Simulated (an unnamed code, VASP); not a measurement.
# Sb2O: VASP beside the unnamed code

```xyz
3
Lattice="4.8686 0.0000 0.0000 -2.4343 4.2164 0.0000 0.0000 0.0000 3.0228" Properties=species:S:1:pos:R:3 pbc="T T T"
Sb    0.0000    2.8109    1.5114
Sb    2.4343    1.4055    1.5114
O     0.0000    0.0000    0.0000
```

Change from the starting cell: species swapped into the Li2Pt type (P6/mmm, No. 191).

Alike in both runs: functional PBE; k mesh 12 × 12 × 16; occupations gaussian, width 0.1 eV; no spin polarisation.

The unnamed code relaxed the structure, and its values are those at the end. VASP's run is a single point on that final structure, the one shown.

|  | VASP | unnamed code |
| --- | --- | --- |
| version | VASP 6.6.1 | unnamed code |
| potentials or method | VASP PAW PBE potentials, release 64 (Sb, O) | scalar-relativistic, plane waves, PAW |
| plane-wave cutoff (eV) | 520 | 420 |
| valence electrons in the cell | 16 | 36 |

The unnamed code gave:

```
gap on the k mesh at the Fermi level (eV) : none
pressure (GPa)                            : 0.0
```

Problem. Which values does VASP return?

Solution. gap on the k mesh at the Fermi level (eV): none; pressure (GPa): -0.1.

A gap of «none» marks a metal or a gap that the smearing closes. VASP's potentials hold 16 valence electrons a cell and the unnamed code's 36, so a difference there can come from the potentials and not from the codes.

Neither program's run includes spin-orbit coupling.

How long it took:

|  | VASP | unnamed code |
| --- | --- | --- |
| wall time | not given | 44 s |
| run on | 1 core | 1 thread |
| processor | virtual AMD Turin | Arm Neoverse V2 |
| launch command | `mpirun -np 1 vasp_std > vasp.out` | `dft run input.yaml --threads 1 --pin off --max-ram 2560MiB --backend cpu --events-out ev --progress --plain --runs-dir out` |

Each time is that of a single run on a host shared with other jobs, which can slow it. The unnamed code's time covers its whole relaxation, of 4 steps. The unnamed code was a development build.
